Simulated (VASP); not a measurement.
**HPt12: single point with PBE**

The system is HPt12, a slab with vacuum.

```
Pt H
1.0
     5.61458    0.00000    0.00000
     0.00000    5.61458    0.00000
     0.00000    0.00000   20.85166
Pt H
12 1
Direct
  0.25000 0.25000 0.19183
  0.25000 0.75000 0.19183
  0.75000 0.25000 0.19183
  0.75000 0.75000 0.19183
  0.00000 0.00000 0.28422
  0.00000 0.50000 0.28422
  0.50000 0.00000 0.28422
  0.50000 0.50000 0.28422
  0.25000 0.25000 0.37655
  0.25000 0.75000 0.37655
  0.75000 0.25000 0.37655
  0.75000 0.75000 0.37655
  0.50000 0.50000 0.41348
```

- Program: VASP 6.6.1
- Task: single point
- Functional: PBE
- Potentials or basis: VASP PAW PBE potentials, release 64 (Pt, H)
- Cutoff: 520 eV
- k mesh: 5 × 5 × 1
- Occupations: gaussian, width 0.1 eV
- Spin: collinear spin
- Starting moments: [0.0, 0.0, 0.0, 0.0, 0.0, 0.0, 0.0, 0.0, 0.0, 0.0, 0.0, 0.0, 1.0] μB

```yaml
Largest_force: 0.531 eV/Å
Net_moment: 0.00 μB per cell
Valence_electrons_inside_the_program's_atomic_spheres: Pt 9.05, 9.22, 9.09 (each value once); H 0.43
```

Forces on the atoms (eV/Å):
```
Pt  -0.022 -0.022 -0.020
Pt  -0.022  0.022 -0.020
Pt   0.022 -0.022 -0.020
Pt   0.022  0.022 -0.020
Pt   0.000  0.000  0.364
Pt   0.000  0.000 -0.255
Pt   0.000  0.000 -0.255
Pt   0.000  0.000 -0.531
Pt   0.104  0.104  0.284
Pt   0.104 -0.104  0.284
Pt  -0.104  0.104  0.284
Pt  -0.104 -0.104  0.284
H    0.000  0.000 -0.381
```

Levels at points of the mesh, in eV from the Fermi level:
Spin up:
```csv
k point,band 57,band 58,band 59,band 60,band 61,band 62,band 63,band 64
"(0.00, 0.00, 0.00)",0.02,0.05,0.09,0.11,0.11,0.35,0.74,0.75
```
Spin down:
```csv
k point,band 57,band 58,band 59,band 60,band 61,band 62,band 63,band 64
"(0.00, 0.00, 0.00)",0.02,0.05,0.09,0.11,0.11,0.35,0.74,0.75
```

It took 15 min on 4 MPI ranks on Oxide Virtual Turin-like Processor (shared host), peak memory 1.1 GiB a rank.

Caveat: spin-orbit coupling is left out, which moves the levels of the heavy elements.
